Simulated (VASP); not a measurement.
A run of VASP 6.6.1 is set up as follows.

INCAR

```
ALGO     = Normal         # electronic algorithm
EDIFF    = 1E-6           # SCF threshold, eV
ENCUT    = 500            # plane-wave cutoff, eV
GGA      = PE             # functional
GGA_COMPAT= F            
ISIF     = 2              # what is computed and relaxed
ISMEAR   = 0              # smearing method
LASPH    = T              # aspherical terms in the spheres
LCHARG   = T              # write CHGCAR
LELF     = T              # ELF
LREAL    = F              # projectors in reciprocal space
LVHAR    = T            
LWAVE    = F              # write WAVECAR
NBANDS   = 54             # bands
NELM     = 120            # most SCF steps
PREC     = Accurate       # precision mode
SIGMA    = 0.1            # smearing width, eV
```

Contents of KPOINTS:

```
k-points
0
Gamma
  6 6 6
```

POSCAR

```
TiNbTe3
1.0
    6.6705189465      0.0000000000      0.0000000000
   -3.3352594732      5.7768388641      0.0000000000
    0.0000000000      0.0000000000      6.5749243951
Ti Nb Te
2 2 6
Direct
    0.0000000000      0.0000000000      0.5000000000
    0.0000000000      0.0000000000      0.0000000000
    0.6666666667      0.3333333333      0.0000000000
    0.3333333333      0.6666666667      0.0000000000
    0.0000000000      0.6608220446      0.7348968251
    0.6608220446      0.0000000000      0.7348968251
    0.6608220446      0.6608220446      0.2651031749
    0.3391779554      0.0000000000      0.2651031749
    0.3391779554      0.3391779554      0.7348968251
    0.0000000000      0.3391779554      0.2651031749
```

Potentials or basis: VASP PAW PBE potentials, release 64 (Ti_sv, Nb_sv, Te).

Launch:

```console
$ cat potpaw_PBE.64/Ti_sv/POTCAR potpaw_PBE.64/Nb_sv/POTCAR potpaw_PBE.64/Te/POTCAR > POTCAR
$ mpirun -np 1 vasp_std > vasp.out
```

(1) Predict the pressure.

(2) Predict the largest force.

Results:

(1) -0.1 GPa.

(2) 0.010 eV/Å.

Cost: the PBE single point behind this (10 atoms in its input) took 9 min of wall time on one MPI rank of virtual AMD Turin. The host was shared with other jobs, which can slow a run.
